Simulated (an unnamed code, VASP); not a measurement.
Bi in VASP and in the unnamed code

```
CELL_PARAMETERS angstrom
4.53900 -0.06809 -0.06809
-2.32846 3.96493 -0.02492
-0.17744 -0.17744 11.82900
ATOMIC_POSITIONS crystal
Bi 0.33333 0.66667 0.25000
Bi 0.66667 0.33333 0.75000
```

Change from the starting cell: equal xy, yz and zx shear strains of -3 %, crystal datasets.

Alike in both runs: task electric field gradients; functional PBEsol; k mesh 9 × 9 × 3; occupations fermi-dirac, width 0.03 eV; no spin polarisation.

|  | VASP | unnamed code |
| --- | --- | --- |
| version | VASP 6.6.1 | unnamed code |
| potentials or method | VASP PAW PBE potentials, release 64 (Bi_d), cutoff 520 eV | all-electron PAW with datasets made for the crystal, scalar-relativistic |

The unnamed code gave:

| Item | Value |
| --- | --- |
| pressure (GPa) | -3.5 |
| traceless stress, the component that is largest in VASP (GPa) | 3.15 |
| size of Vzz on the site where it differs most (V/Å²) | 120.9 |

**Question.** Which values does VASP return?

**Answer.** Pressure (GPa): -3.6; traceless stress, the component that is largest in VASP (GPa): 3.15; size of Vzz on the site where it differs most (V/Å²): 129.9.

VASP's potentials were made for PBE, not for PBEsol. The unnamed code ran all-electron here, and VASP with PAW potentials.

Neither program's run includes spin-orbit coupling.

Run times:

|  | VASP | unnamed code |
| --- | --- | --- |
| wall time | not given | 37 s |
| run on | 1 core | 1 thread |
| processor | Intel Xeon 8259CL | Arm Neoverse V2 |
| launch command | `mpirun -np 1 vasp_std > vasp.out` | `dft run input.yaml --threads 1 --pin off --max-ram 3072MiB --backend cpu --events-out ev --progress --plain --runs-dir out` |

Each time is that of a single run on a host shared with other jobs, which can slow it. A time includes anything else that the run computed. The unnamed code was a development build.
